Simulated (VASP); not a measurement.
Wanted: the native input for a VASP 6.6.1 run.

```yaml
Task: relaxation of the atoms
Functional: PBE
Potentials_or_basis: VASP PAW PBE potentials, release 64 (Ti_sv, Si)
Cutoff: 450 eV
k_mesh: 9 × 9 × 1
Occupations: gaussian, width 0.1 eV
Spin: no spin polarisation
Dipole_correction: yes
Atoms_held_fixed_from_0: "[0, 1, 2]"
Further_INCAR_settings: ALGO = Normal; EDIFF = 1e-07; NELMDL = -8; IBRION = 2; EDIFFG = -0.025; NSW = 36
Atoms_held_along_some_axes_from_0: atom 3 along a and b
```

The structure of Ti3Si lies in POSCAR:

```
Ti3Si
1.0
    2.9075446931      0.0000000000      0.0000000000
    0.0000000000      2.9075446931      0.0000000000
    0.0000000000      0.0000000000     19.3059825779
Ti Si
3 1
Selective dynamics
Direct
    0.5000000000      0.5000000000      0.2071896617  F F F
    0.0000000000      0.0000000000      0.3057583565  F F F
    0.5000000000      0.5000000000      0.4043297225  F F F
    0.6666666667      0.6666666667      0.5371840560  F F T
```

These files were run (other wordings do the same):

INCAR

```
ALGO = Normal
DIPOL = 0.5 0.5 0.364
EDIFF = 1E-7
EDIFFG = -0.025
ENCUT = 450
GGA = PE
GGA_COMPAT = False
IBRION = 2
IDIPOL = 3
ISIF = 2
ISMEAR = 0
LASPH = True
LCHARG = False
LDIPOL = True
LREAL = False
LWAVE = False
NELM = 120
NELMDL = -8
NELMIN = 4
NSW = 36
PREC = Accurate
SIGMA = 0.1
```

KPOINTS

```
k-points
0
Gamma
  9 9 1
```

Potentials or basis: VASP PAW PBE potentials, release 64 (Ti_sv, Si).

Launch:

```console
$ cat potpaw_PBE.64/Ti_sv/POTCAR potpaw_PBE.64/Si/POTCAR > POTCAR
$ mpirun -np 1 vasp_std > vasp.out
```

Results of the run:

The energy gained by relaxing is 0.2 meV/atom. The ionic steps are 3 and the band gap on the k mesh is zero (bands 20 and 21 overlap by 0.19 eV).

Run time: 4.5 min on 1 thread of AMD EPYC 7R13 Processor (Zen 3) (shared host), peak memory 0.23 GiB.
